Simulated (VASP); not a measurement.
# NbC (Fm-3m) in VASP: elastic constants with PBE

Aim: the elastic constants of NbC with PBE.

Program: VASP 6.6.1. These are calculated values, not measurements. Logs are shortened: lines on timing, memory, paths and dates and some standing lists are left out, and cuts for length are marked.

## (1) The cell of the first run

The structure is cubic, space group Fm-3m (No. 225). Conventional cell: a = 4.469 Å, b = 4.469 Å, c = 4.469 Å, α = 90.00°, β = 90.00°, γ = 90.00°. Nb (site symmetry m-3m) has 6 C at 2.23 Å within 3.0 Å. Within 3.0 Å of C (site symmetry m-3m) lie 6 Nb at 2.23 Å.

## (2) Elastic constants, PBE

The input, INCAR:

```
PREC = Accurate ; ENCUT = 600
EDIFF = 1E-8 ; ISMEAR = 1
SIGMA = 0.1 ; LREAL = False
LASPH = True ; NELM = 120
ALGO = Normal ; ISIF = 3
LWAVE = False ; LCHARG = False
GGA = PE ; NBANDS = 16
IBRION = 6 ; NFREE = 2
POTIM = 0.015 ; NSW = 1
GGA_COMPAT = False
```

The input, KPOINTS:

```
Automatic mesh
0
Gamma
  17 17 17
```

The input, POSCAR:

```
NbC
1.0
    0.0000000000      2.2345500000      2.2345500000
    2.2345500000      0.0000000000      2.2345500000
    2.2345500000      2.2345500000      0.0000000000
Nb C
1 1
Direct
    0.0000000000      0.0000000000      0.0000000000
    0.5000000000      0.5000000000      0.5000000000
```

Potentials or basis: VASP PAW PBE potentials, release 64 (Nb_sv, C).

The run is started by

```sh
> cat potpaw_PBE.64/Nb_sv/POTCAR potpaw_PBE.64/C/POTCAR > POTCAR
> mpirun -np 1 vasp_std > vasp.out
```

OUTCAR:

```text
PREC = Accurate
   ENCUT = 600
   EDIFF = 1E-8
   ISMEAR = 1
   LREAL = False
   LASPH = True
   NELM = 120
   ISIF = 3
   GGA = PE
   IBRION = 6
   NFREE = 2
   POTIM = 0.015
   NSW = 1

 ion  position               nearest neighbor table
   1  0.000  0.000  0.000-   2 2.23   2 2.23   2 2.23   2 2.23   2 2.23   2 2.23
   2  0.500  0.500  0.500-   1 2.23   1 2.23   1 2.23   1 2.23   1 2.23   1 2.23

  LATTYP: Found a face centered cubic cell.
 ALAT       =     4.4691000000

  Lattice vectors:

 A1 = (   0.0000000000,   2.2345500000,   2.2345500000)
 A2 = (   2.2345500000,   0.0000000000,   2.2345500000)
 A3 = (   2.2345500000,   2.2345500000,   0.0000000000)

Analysis of symmetry for initial positions (statically):
=====================================================================
 Subroutine PRICEL returns:
 Original cell was already a primitive cell.

 Routine SETGRP: Setting up the symmetry group for a
 face centered cubic supercell.

 Subroutine GETGRP returns: Found 48 space group operations
 (whereof 48 operations were pure point group operations)
 out of a pool of 48 trial point group operations.

The static configuration has the point symmetry O_h .

Analysis of symmetry for dynamics (positions and initial velocities):
=====================================================================
 Subroutine PRICEL returns:
 Original cell was already a primitive cell.

 Routine SETGRP: Setting up the symmetry group for a
 face centered cubic supercell.

 Subroutine GETGRP returns: Found 48 space group operations
 (whereof 48 operations were pure point group operations)
 out of a pool of 48 trial point group operations.

The dynamic configuration has the point symmetry O_h .

 Subroutine INISYM returns: Found 48 space group operations
 (whereof 48 operations are pure point group operations),
 and found     1 'primitive' translations

----------------------------------------------------------------------------------------

                                     Primitive cell

  volume of cell :      22.3152

  direct lattice vectors                    reciprocal lattice vectors
     0.000000000  2.234550000  2.234550000    -0.223758699  0.223758699  0.223758699
     2.234550000  0.000000000  2.234550000     0.223758699 -0.223758699  0.223758699
     2.234550000  2.234550000  0.000000000     0.223758699  0.223758699 -0.223758699

  length of vectors
     3.160130916  3.160130916  3.160130916     0.387561435  0.387561435  0.387561435

  position of ions in fractional coordinates (direct lattice)
     0.000000000  0.000000000  0.000000000
     0.500000000  0.500000000  0.500000000

  ion indices of the primitive-cell ions
   primitive index   ion index
                 1           1
                 2           2

----------------------------------------------------------------------------------------

 KPOINTS: Automatic mesh

Automatic generation of k-mesh.
 Grid dimensions read from file:
 generate k-points for:   17   17   17

 Generating k-lattice:

  Cartesian coordinates                     Fractional coordinates (reciprocal lattice)
[... 105 lines left out ...]
  ---------------------------------------------------
  ext. energy  EPLUGINS =         0.00000000
  ---------------------------------------------------
  free energy    TOTEN  =       -20.54519758 eV

  energy without entropy =      -20.54547814  energy(sigma->0) =      -20.54529110

------------------------ aborting loop because EDIFF is reached ----------------------------------------

  FORCE on cell =-STRESS in cart. coord.  units (eV):
  Direction    XX          YY          ZZ          XY          YZ          ZX
  --------------------------------------------------------------------------------------
  -------------------------------------------------------------------------------------
  Total        0.3730905      0.3730905      0.3730905     -0.0000000      0.0000000      0.0000000
  in kB       26.7870269     26.7870269     26.7870269     -0.0000000      0.0000000      0.0000000
  external PRESSURE =      26.7870269 kB  Pullay stress =       0.0000000 kB
[... 89 lines left out ...]
  FREE ENERGIE OF THE ION-ELECTRON SYSTEM (eV)
  ---------------------------------------------------
  free  energy   TOTEN  =       -20.5279334902 eV

  energy  without entropy=      -20.5279679496  energy(sigma->0) =      -20.52794498

[... ionic steps 4 to 14 ...]

--------------------------------------- Ionic step       15  -------------------------------------------

 number of electron      17.0000000 magnetization

------------------------ aborting loop because EDIFF is reached ----------------------------------------
[... 67 lines left out ...]
--------------------------------------- Ionic step       17  -------------------------------------------

 number of electron      17.0000001 magnetization

 Free energy of the ion-electron system (eV)
  ---------------------------------------------------
  ext. energy  EPLUGINS =         0.00000000
  ---------------------------------------------------
  free energy    TOTEN  =       -20.54396733 eV

  energy without entropy =      -20.54424189  energy(sigma->0) =      -20.54405885

 E-fermi :  12.6312     XC(G=0): -13.0885

 val. band max:       12.6098775088   @ k =   0.0000  -0.2353   0.1176
 cond. band min:      12.6405340890   @ k =   0.1176  -0.1765   0.2941
 fundamental gap:      0.0306565801
 Fermi energy:        12.6312126989

 k-point     1 :       0.0000    0.0000    0.0000
  band No.  band energies     occupation
      1     -43.1726      2.00000
      2     -18.8793      2.00000
      3     -18.8790      2.00000
      4     -18.8790      2.00000
      5      -0.8734      2.00000
      6      11.2682      2.00000
[... 433 lines left out ...]
      3     -18.9180      2.00000
      4     -18.8859      2.00000
      5      -0.3384      2.00000
      6       9.5884      2.00000
[... 8 lines left out ...]
     15      23.8000      0.00000
     16      31.4181      0.00000

 [... further k-points ...]

------------------------ aborting loop because EDIFF is reached ----------------------------------------

  FORCE on cell =-STRESS in cart. coord.  units (eV):
  Direction    XX          YY          ZZ          XY          YZ          ZX
  --------------------------------------------------------------------------------------
  -------------------------------------------------------------------------------------
  Total        0.3855450      0.3728625      0.3728625      0.0000000      0.0000000      0.0000000
  in kB       27.6812299     26.7706565     26.7706565      0.0000000      0.0000000      0.0000000
  external PRESSURE =      27.0741810 kB  Pullay stress =       0.0000000 kB
[... 17 lines left out ...]
  FREE ENERGIE OF THE ION-ELECTRON SYSTEM (eV)
  ---------------------------------------------------
  free  energy   TOTEN  =       -20.5439673285 eV

  energy  without entropy=      -20.5442418937  energy(sigma->0) =      -20.54405885

 INTERNAL STRAIN TENSORS FROM STRAINED CELLS
 ============================================

 INTERNAL STRAIN TENSOR FOR ION    1 for displacements in x,y,z  (eV/Angst):
          X           Y           Z          XY          YZ          ZX
  --------------------------------------------------------------------------------
  x     0.00000    -0.00000    -0.00000     0.00000    -0.00000     0.00000
  y    -0.00000    -0.00000     0.00000     0.00000     0.00000     0.00000
  z     0.00000     0.00000    -0.00000     0.00000    -0.00000     0.00000

 INTERNAL STRAIN TENSORS FROM DISPLACED ATOMS
 ============================================

 INTERNAL STRAIN TENSOR FOR ION    1 for displacements in x,y,z  (eV/Angst):
          X           Y           Z          XY          YZ          ZX
  --------------------------------------------------------------------------------
  x     0.00000     0.00000     0.00000     0.00000     0.00000     0.00000
  y     0.00000     0.00000     0.00000     0.00000     0.00000     0.00000
  z     0.00000     0.00000     0.00000     0.00000     0.00000     0.00000

 INTERNAL STRAIN TENSOR FOR ION    2 for displacements in x,y,z  (eV/Angst):
          X           Y           Z          XY          YZ          ZX
  --------------------------------------------------------------------------------
  x     0.00000     0.00000     0.00000     0.00000     0.00000     0.00000
  y     0.00000     0.00000     0.00000     0.00000     0.00000     0.00000
  z     0.00000     0.00000     0.00000     0.00000     0.00000     0.00000

 Eigenvectors and eigenvalues of the dynamical matrix
 ----------------------------------------------------

   1 f  =   15.839201 THz    99.520638 2PiTHz  528.338890 cm-1    65.505644 meV
             X         Y         Z           dx          dy          dz
      0.000000  0.000000  0.000000    -0.338452    0.000000    0.000000
      2.234550  2.234550  2.234550     0.940984    0.000000    0.000000
[... 21 lines left out ...]
   6 f/i=    0.001816 THz     0.011411 2PiTHz    0.060578 cm-1     0.007511 meV
             X         Y         Z           dx          dy          dz
      0.000000  0.000000  0.000000     0.000000   -0.300767   -0.891622
      2.234550  2.234550  2.234550     0.000000   -0.108179   -0.320697

--------------------------------------------------------------------------------------------------------

 ELASTIC MODULI CONTR FROM IONIC RELAXATION (kBar)
 Direction    XX          YY          ZZ          XY          YZ          ZX
 --------------------------------------------------------------------------------
 XX           0.0000      0.0000      0.0000      0.0000      0.0000      0.0000
 YY           0.0000      0.0000      0.0000      0.0000      0.0000      0.0000
 ZZ           0.0000      0.0000      0.0000      0.0000      0.0000      0.0000
 XY           0.0000      0.0000      0.0000      0.0000      0.0000      0.0000
 YZ           0.0000      0.0000      0.0000      0.0000      0.0000      0.0000
 ZX           0.0000      0.0000      0.0000      0.0000      0.0000      0.0000
 --------------------------------------------------------------------------------

 TOTAL ELASTIC MODULI (kBar)
 Direction    XX          YY          ZZ          XY          YZ          ZX
 --------------------------------------------------------------------------------
 XX        7001.3058   1138.3089   1138.3089      0.0000      0.0000      0.0000
 YY        1138.3089   7001.3058   1138.3089     -0.0000     -0.0000      0.0000
 ZZ        1138.3089   1138.3089   7001.3058      0.0000      0.0000     -0.0000
 XY           0.0000     -0.0000      0.0000   1772.1746      0.0000      0.0000
 YZ           0.0000     -0.0000      0.0000      0.0000   1772.1746      0.0000
 ZX           0.0000      0.0000     -0.0000      0.0000      0.0000   1772.1746
 --------------------------------------------------------------------------------
```

Run time: 41 min. Hardware: 1 thread of AMD EPYC 9R45 (Zen 5), shared host; peak memory 0.91 GiB.

Results:

```
Elastic constants C11, C12, C44 : 703, 117, 177 GPa
Voigt bulk modulus              : 312 GPa
Highest phonon frequency at Γ   : 528 cm⁻¹
```

Phonon frequencies in cm⁻¹ (negative: imaginary):
| q point | frequencies |
| --- | --- |
| (0.000, 0.000, 0.000) | 0 0 0 528 528 528 |

Elastic tensor in Voigt notation (GPa, in the Cartesian axes of the cell as first typed):
```
703 117 117   0   0   0
117 703 117   0   0   0
117 117 703   0   0   0
  0   0   0 177   0   0
  0   0   0   0 177   0
  0   0   0   0   0 177
```

Clamped-ion elastic tensor (GPa):
```
703 117 117   0   0   0
117 703 117   0   0   0
117 117 703   0   0   0
  0   0   0 177   0   0
  0   0   0   0 177   0
  0   0   0   0   0 177
```

Note on the elastic constants: the cell is under a pressure of 2.7 GPa, the mean of the first three numbers on OUTCAR's first "in kB" line. By the convention of its IBRION = 6 tables, VASP leaves the pressure out of the nine constants of the upper-left block (C11, C12, …, C33). The slopes of stress against strain, which give the moduli and decide stability, include it. So 2.7 GPa was added to those nine, and the others, such as C44, are unchanged. That makes C11 703 GPa in place of 700, and the Voigt bulk modulus 312 GPa in place of 309. The table in the OUTCAR excerpt is as VASP printed it.

Caveat: the cell is under stress, which shifts elastic constants.
